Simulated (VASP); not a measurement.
# NaF: relaxation of cell and atoms with PBEsol

NaF:

```
Na F
1.0
     0.00000    2.25027    2.25027
     2.25027    0.00000    2.25027
     2.25027    2.25027    0.00000
Na F
1 1
Direct
  0.00000 0.00000 0.00000
  0.50000 0.50000 0.50000
```

- Program: VASP 6.6.1
- Task: relaxation of cell and atoms
- Functional: PBEsol
- Potentials or basis: VASP PAW PBE potentials, release 64 (Na_pv, F)
- Cutoff: 600 eV
- k mesh: 10 × 10 × 10
- Occupations: gaussian, width 0.01 eV
- Spin: no spin polarisation
- Target pressure: 15 GPa
- Dipole correction: no
- Further INCAR settings: ALGO = Normal; EDIFF = 1e-07; IBRION = 2; EDIFFG = -0.001; NSW = 80; ISIF = 3

```json
{
  "Relaxed volume": "10.21 Å³/atom",
  "Relaxed cell": "a = 3.068 Å, b = 3.068 Å, c = 3.068 Å, α = 60.00°, β = 60.00°, γ = 60.00°",
  "Space group after relaxing (to 0.1 Å)": "Fm-3m (No. 225)",
  "Energy change on relaxing (the run minimises the enthalpy)": "+70.4 meV/atom",
  "Ionic steps": "3",
  "Pressure after relaxing": "15.0 GPa",
  "Band gap on the k mesh": "7.33 eV"
}
```

The path:
```
step  energy change (eV)  largest force (eV/Å)  pressure (GPa)  volume (Å³)
   1              0.0000                0.0000            4.98        22.79
   2              0.1311                0.0000           14.40        20.52
   3              0.1408                0.0000           14.99        20.41
```

Final structure:
```
Na F
1.0
     0.00000    2.16918    2.16918
     2.16918    0.00000    2.16918
     2.16918    2.16918    0.00000
Na F
1 1
Cartesian
  0.0000 0.0000 0.0000
  2.1692 2.1692 2.1692
```

Levels at points of the mesh, in eV from the valence-band top:
| k point | band 5 | band 6 | band 7 | band 8 | band 9 | band 10 |
| --- | --- | --- | --- | --- | --- | --- |
| (0.00, 0.00, 0.00) | 0.00 | 0.00 | 0.00 | 7.33 | 20.22 | 20.22 |
| (0.50, 0.00, 0.00) | -2.11 | -0.38 | -0.38 | 11.86 | 14.08 | 22.18 |
| (0.50, 0.50, 0.00) | -1.62 | -0.51 | -0.51 | 13.69 | 14.70 | 15.60 |

It took 77 s on 1 thread of Intel Xeon 8481C (shared host), peak memory 0.16 GiB.

Caveat: the cell is relaxed towards a set pressure, so the run minimises the enthalpy, not the energy; the PAW data sets were made with another functional, which shifts forces and pressure a little. A k mesh can miss the band edges.
